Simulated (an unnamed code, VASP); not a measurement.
# One calculation of CaZr2N3, two programs

```
CELL_PARAMETERS angstrom
3.00762 1.73645 3.46832
-3.00762 1.73645 3.46832
0.00000 -3.47290 3.46832
ATOMIC_POSITIONS crystal
Ca 0.00000 0.00000 0.00000
Zr 0.72796 0.72796 0.72796
Zr 0.27204 0.27204 0.27204
N 0.50000 0.00000 0.00000
N 0.00000 0.50000 0.00000
N 0.00000 0.00000 0.50000
```

Change from the starting cell: species swapped into the Ce2AlFe3 type (R-3m, No. 166).

Alike in both runs: functional PBE; k mesh 6 × 6 × 6; occupations gaussian, width 0.1 eV; no spin polarisation.

The unnamed code relaxed the structure, and its values are those at the end. VASP's run is a single point on that final structure, the one shown.

|  | VASP | unnamed code |
| --- | --- | --- |
| version | VASP 6.6.1 | unnamed code |
| potentials or method | VASP PAW PBE potentials, release 64 (Ca_sv, Zr_sv, N) | scalar-relativistic, plane waves, PAW |
| plane-wave cutoff (eV) | 520 | 420 |
| valence electrons in the cell | 49 | 49 |

```csv
,VASP,unnamed code,unnamed code less VASP
gap on the k mesh at the Fermi level (eV),none,none,-
pressure (GPa),0.2,0.0,-0.23
rms of the force components (eV/Å),0.009,0.006,-0.0030
```

A gap of «none» marks a metal or a gap that the smearing closes. With one functional, cell and mesh, what is left measures potentials, basis and numerics.

Cost of the runs:

|  | unnamed code | VASP |
| --- | --- | --- |
| wall time | 76 s | not given |
| run on | 1 thread | 1 core |
| processor | AMD EPYC 7R43 (Zen 3) | Intel Xeon 6975P-C (Granite Rapids) |
| launch command | `dft run input.yaml --threads 1 --pin off --max-ram 2560MiB --backend cpu --events-out ev --progress --plain --runs-dir out` | `mpirun -np 1 vasp_std > vasp.out` |

Each run was timed once on a host shared with other jobs, which can slow it. The unnamed code's time covers its whole relaxation, of 15 steps. The unnamed code was a development build. These times show the scale of the cost.
